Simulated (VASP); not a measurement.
# SnPtSe4 (an interface model) in VASP: single point with PBE

Aim: the single point of SnPtSe4 (an interface model) with PBE.

All numbers are computed with VASP 6.6.1; they aren't measurements. Logs are shortened: lines on timing, memory, paths and dates and some standing lists are left out, and cuts for length are marked.

## (1) The cell of the first run

The cell holds layers of an interface, 6 atoms: a = 3.749 Å, b = 3.749 Å, c = 24.000 Å, α = 90.00°, β = 90.00°, γ = 120.00°.

## (2) Single point, PBE

Contents of INCAR:

```
PREC = Accurate
ENCUT = 400
EDIFF = 1E-6
ISMEAR = 0
SIGMA = 0.04
LREAL = F
LASPH = T
NELM = 120
ALGO = Normal
ISIF = 2
LWAVE = F
LCHARG = F
LDIPOL = T
IDIPOL = 3
DIPOL = 0.5 0.5 0.506
GGA = PE
NBANDS = 33
GGA_COMPAT = F
NELMDL = -8
```

Contents of KPOINTS:

```
Automatic mesh
0
Gamma
  12 12 1
```

Contents of POSCAR:

```
SnPtSe4
1.0
    3.7494113301      0.0000000000      0.0000000000
   -1.8747056650      3.2470854611      0.0000000000
    0.0000000000      0.0000000000     24.0000000000
Se Sn Pt
4 1 1
Direct
    0.3333333333      0.6666666667      0.3158557895
    0.6666666667      0.3333333333      0.4492362180
    0.0000000000      0.0000000000      0.5754662093
    0.3333333333      0.6666666667      0.6829143249
    0.0000000000      0.0000000000      0.3823997103
    0.6666666667      0.3333333333      0.6291277480
```

Potentials or basis: VASP PAW PBE potentials, release 64 (Se, Sn_d, Pt).

Started as:

```bash
$ cat potpaw_PBE.64/Se/POTCAR potpaw_PBE.64/Sn_d/POTCAR potpaw_PBE.64/Pt/POTCAR > POTCAR
$ mpirun -np 1 vasp_std > vasp.out
```

OUTCAR:

```text
PREC = Accurate
   ENCUT = 400
   EDIFF = 1E-6
   ISMEAR = 0
   LREAL = F
   LASPH = T
   NELM = 120
   ISIF = 2
   GGA = PE
   NELMDL = -8

 ion  position               nearest neighbor table
   1  0.333  0.667  0.316-   5 2.69   5 2.69   5 2.69
   2  0.667  0.333  0.449-   5 2.69   5 2.69   5 2.69
   3  0.000  0.000  0.575-   6 2.52   6 2.52   6 2.52
   4  0.333  0.667  0.683-   6 2.52   6 2.52   6 2.52
   5  0.000  0.000  0.382-   1 2.69   1 2.69   1 2.69   2 2.69   2 2.69   2 2.69
   6  0.667  0.333  0.629-   3 2.52   3 2.52   3 2.52   4 2.52   4 2.52   4 2.52

  LATTYP: Found a hexagonal cell.
 ALAT       =     3.7494113301
 C/A-ratio  =     6.4010048210

  Lattice vectors:

 A1 = (   3.7494113301,   0.0000000000,   0.0000000000)
 A2 = (  -1.8747056650,   3.2470854611,   0.0000000000)
 A3 = (   0.0000000000,   0.0000000000,  24.0000000000)

Analysis of symmetry for initial positions (statically):
=====================================================================
 Subroutine PRICEL returns:
 Original cell was already a primitive cell.

 Routine SETGRP: Setting up the symmetry group for a
 hexagonal supercell.

 Subroutine GETGRP returns: Found  6 space group operations
 (whereof  6 operations were pure point group operations)
 out of a pool of 24 trial point group operations.

The static configuration has the point symmetry C_3v.

Analysis of symmetry for dynamics (positions and initial velocities):
=====================================================================
 Subroutine PRICEL returns:
 Original cell was already a primitive cell.

 Routine SETGRP: Setting up the symmetry group for a
 hexagonal supercell.

 Subroutine GETGRP returns: Found  6 space group operations
 (whereof  6 operations were pure point group operations)
 out of a pool of 24 trial point group operations.

The dynamic configuration has the point symmetry C_3v.

 Subroutine INISYM returns: Found  6 space group operations
 (whereof  6 operations are pure point group operations),
 and found     1 'primitive' translations

----------------------------------------------------------------------------------------

                                     Primitive cell

  volume of cell :     292.1918

  direct lattice vectors                    reciprocal lattice vectors
     3.749411330  0.000000000  0.000000000     0.266708534  0.153984244  0.000000000
    -1.874705665  3.247085461  0.000000000     0.000000000  0.307968488  0.000000000
     0.000000000  0.000000000 24.000000000     0.000000000  0.000000000  0.041666667

  length of vectors
     3.749411330  3.749411330 24.000000000     0.307968488  0.307968488  0.041666667

  position of ions in fractional coordinates (direct lattice)
     0.333333333  0.666666667  0.315855789
     0.666666667  0.333333333  0.449236218
     0.000000000  0.000000000  0.575466209
     0.333333333  0.666666667  0.682914325
     0.000000000  0.000000000  0.382399710
     0.666666667  0.333333333  0.629127748

  ion indices of the primitive-cell ions
   primitive index   ion index
                 1           1
                 2           2
                 3           3
                 4           4
                 5           5
                 6           6

----------------------------------------------------------------------------------------

 KPOINTS: Automatic mesh

Automatic generation of k-mesh.
 Grid dimensions read from file:
 generate k-points for:   12   12    1

 Generating k-lattice:

  Cartesian coordinates                     Fractional coordinates (reciprocal lattice)
     0.022225711  0.012832020  0.000000000     0.083333333 -0.000000000  0.000000000
     0.000000000  0.025664041  0.000000000     0.000000000  0.083333333  0.000000000
     0.000000000  0.000000000  0.041666667     0.000000000  0.000000000  1.000000000

  Length of vectors
     0.025664041  0.025664041  0.041666667

  Shift w.r.t. Gamma in fractional coordinates (k-lattice)
     0.000000000  0.000000000  0.000000000

 Subroutine IBZKPT returns following result:
 ===========================================

 Found     19 irreducible k-points:

 Following reciprocal coordinates:
            Coordinates               Weight
  0.000000  0.000000  0.000000      1.000000
  0.083333  0.000000  0.000000      6.000000
  0.166667  0.000000  0.000000      6.000000
  0.250000  0.000000  0.000000      6.000000
  0.333333 -0.000000  0.000000      6.000000
  0.416667  0.000000  0.000000      6.000000
[... 11 lines left out ...]
  0.333333  0.250000  0.000000     12.000000
  0.333333  0.333333  0.000000      2.000000
   k-points           NKPTS =     19   k-points in BZ     NKDIM =     19   number of bands    NBANDS=     33
   number of dos      NEDOS =    301   number of ions     NIONS =      6
   total plane-waves  NPLWV =  92160
   dimension x,y,z NGX =    24 NGY =   24 NGZ =  160
   dimension x,y,z NGXF=    48 NGYF=   48 NGZF=  320
   ions per type =               4   1   1
   NGX,Y,Z   is equivalent  to a cutoff of  10.64, 10.64, 11.08 a.u.
   NGXF,Y,Z  is equivalent  to a cutoff of  21.28, 21.28, 22.17 a.u.
 SYSTEM =  unknown system
   PREC   = accura    normal or accurate (medium, high low for compatibility)
   ISTART =      0    job   : 0-new  1-cont  2-samecut
   ICHARG =      2    charge: 1-file 2-atom 10-const
   ISPIN  =      1    spin polarized calculation?
   LNONCOLLINEAR =      F non collinear calculations
   LSORBIT =      F    spin-orbit coupling
   LASPH  =      T    aspherical Exc in radial PAW
   ENCUT  =  400.0 eV  29.40 Ry    5.42 a.u.   6.11  6.11 39.14*2*pi/ulx,y,z
   NELM   =    120;   NELMIN=  2; NELMDL= -8     # of ELM steps
   EDIFF  = 0.1E-05   stopping-criterion for ELM
   LREAL  =      F    real-space projection
   EDIFFG = 0.1E-04   stopping-criterion for IOM
   NSW    =      0    number of steps for IOM
   IBRION =     -1    ionic relax: 0-MD 1-quasi-New 2-CG
   NFREE  =      0    steps in history (QN), initial steepest desc. (CG)
   ISIF   =      2    stress and relaxation
   ISYM   =      2    0-nonsym 1-usesym 2-fastsym
   POTIM  = 0.5000    time-step for ionic-motion
   TEBEG  =    0.0;   TEEND  =   0.0 temperature during run
   PSTRESS=    0.0 pullay stress
   NELECT =      48.0000    total number of electrons
   NUPDOWN=      -1.0000    fix difference up-down
   EMIN   =  10.00;   EMAX   =-10.00  energy-range for DOS
   EFERMI =   0.00;   METHOD = LEGACY
   ISMEAR =     0;   SIGMA  =   0.04  broadening in eV -4-tet -1-fermi 0-gaus
   EFERMI_NEDOS =   21; number of points for ismear=-14 and -15
   IALGO  =     38    algorithm
   IMIX   =      4    mixing-type and parameters
     AMIX     =   0.40;   BMIX     =  1.00
     AMIX_MAG =   1.60;   BMIX_MAG =  1.00
  volume/ion in A,a.u.               =      48.70       328.63
  Fermi-wavevector in a.u.,A,eV,Ry     =   0.896601  1.694330 10.937634  0.803893
  Thomas-Fermi vector in A             =   2.019080
   LORBIT       =      0    0 simple, 1 ext, 2 COOP (PROOUT), +10 PAW based schemes
   GGA     = PE    functional components
   LHFCALC =     F    Hartree Fock is set to
   AEXX    =    0.0000 exact exchange contribution
   IVDW    =     0    specifies the selected vdW correction
   LEPSILON=     F    determine dielectric tensor
   LRPA    =     F    only Hartree local field effects (RPA)
 non-spin polarized calculation
 Gauss-broadening in eV      SIGMA  =   0.04
  energy-cutoff  :      400.00
  volume of cell :      292.19
 maximum number of plane-waves:      5364
   NGX = 13   NGY = 13   NGZ = 79

 dipolmoment           0.000000      0.000000     -0.000937 electrons x Angstroem

 number of electron      48.0000011 magnetization

 dipolmoment           0.000000      0.000000      0.001724 electrons x Angstroem

 Free energy of the ion-electron system (eV)
  ---------------------------------------------------
  ext. energy  EPLUGINS =         0.00000000
  ---------------------------------------------------
  free energy    TOTEN  =       -26.06410841 eV

  energy without entropy =      -26.06410841  energy(sigma->0) =      -26.06410841

 E-fermi :  -0.3916     XC(G=0):  -5.2439

 val. band max:       -0.5848972055   @ k =   0.0833   0.0833   0.0000
 cond. band min:      -0.1189568079   @ k =   0.5000   0.0000   0.0000
 fundamental gap:      0.4659403976
 Fermi energy:        -0.3915753880

 k-point     1 :       0.0000    0.0000    0.0000
  band No.  band energies     occupation
      1     -22.1355      2.00000
      2     -22.1355      2.00000
      3     -22.0863      2.00000
      4     -22.0747      2.00000
      5     -22.0747      2.00000
      6     -14.8266      2.00000
[... 25 lines left out ...]
     32       4.5760      0.00000
     33       4.7238      0.00000

 k-point     2 :       0.0833    0.0000    0.0000
  band No.  band energies     occupation
      1     -22.1385      2.00000
      2     -22.1321      2.00000
      3     -22.0841      2.00000
      4     -22.0772      2.00000
      5     -22.0747      2.00000
      6     -14.7538      2.00000
[... 25 lines left out ...]
     32       4.7150      0.00000
     33       5.1823      0.00000
[... 574 lines left out ...]
     32       6.5323      0.00000
     33       7.0210      0.00000

 k-point    19 :       0.3333    0.3333    0.0000
  band No.  band energies     occupation
      1     -22.1497      2.00000
      2     -22.1492      2.00000
      3     -22.0784      2.00000
      4     -22.0784      2.00000
      5     -22.0493      2.00000
      6     -13.1584      2.00000
[... 25 lines left out ...]
     32       7.2436      0.00000
     33       7.4638      0.00000

------------------------ aborting loop because EDIFF is reached ----------------------------------------

 vacuum level on the upper side and lower side of the slab       (xc-potential included)        -0.160        -0.162

  FORCE on cell =-STRESS in cart. coord.  units (eV):
  Direction    XX          YY          ZZ          XY          YZ          ZX
  --------------------------------------------------------------------------------------
  -------------------------------------------------------------------------------------
  Total        3.1792687      3.1792687      2.0731768      0.0000000      0.0000000      0.0000000
  in kB       17.4329052     17.4329052     11.3678644      0.0000000      0.0000000      0.0000000
  external PRESSURE =      15.4112249 kB  Pullay stress =       0.0000000 kB

 VOLUME and BASIS-vectors are now :
 -----------------------------------------------------------------------------
  energy-cutoff  :      400.00
  volume of cell :      292.19
      direct lattice vectors                 reciprocal lattice vectors
     3.749411330  0.000000000  0.000000000     0.266708534  0.153984244  0.000000000
    -1.874705665  3.247085461  0.000000000     0.000000000  0.307968488  0.000000000
     0.000000000  0.000000000 24.000000000     0.000000000  0.000000000  0.041666667

 POSITION                                       TOTAL-FORCE (eV/Angst)
 -----------------------------------------------------------------------------------
     -0.00000      2.16472      7.58054         0.000000      0.000000     -0.378441
      1.87471      1.08236     10.78167        -0.000000     -0.000000      0.299892
      0.00000      0.00000     13.81119        -0.000000      0.000000     -0.130428
     -0.00000      2.16472     16.38994         0.000000      0.000000      0.204963
      0.00000      0.00000      9.17759         0.000000      0.000000     -0.024033
      1.87471      1.08236     15.09907         0.000000     -0.000000      0.028048
 -----------------------------------------------------------------------------------
    total drift:                                0.000000      0.000000      0.000998

  FREE ENERGIE OF THE ION-ELECTRON SYSTEM (eV)
  ---------------------------------------------------
  free  energy   TOTEN  =       -26.0641084095 eV

  energy  without entropy=      -26.0641084095  energy(sigma->0) =      -26.06410841

 vacuum level on the upper side and lower side of the slab         4.812         4.806
```

Run time: 3.3 min. Hardware: 1 thread of Intel Xeon (Emerald Rapids), shared host; peak memory 0.36 GiB.

Results:

| Item | Value |
| --- | --- |
| Free energy | -26.0641 eV |
| Largest force | 0.378 eV/Å |
| Band gap on the k mesh | 0.47 eV (least direct gap 1.19 eV) |

Forces on the atoms (eV/Å):
```
Se   0.000  0.000 -0.378
Se   0.000  0.000  0.300
Se   0.000  0.000 -0.130
Se   0.000  0.000  0.205
Sn   0.000  0.000 -0.024
Pt   0.000  0.000  0.028
```

Caveat: spin-orbit coupling is left out, which moves the levels of the heavy elements.
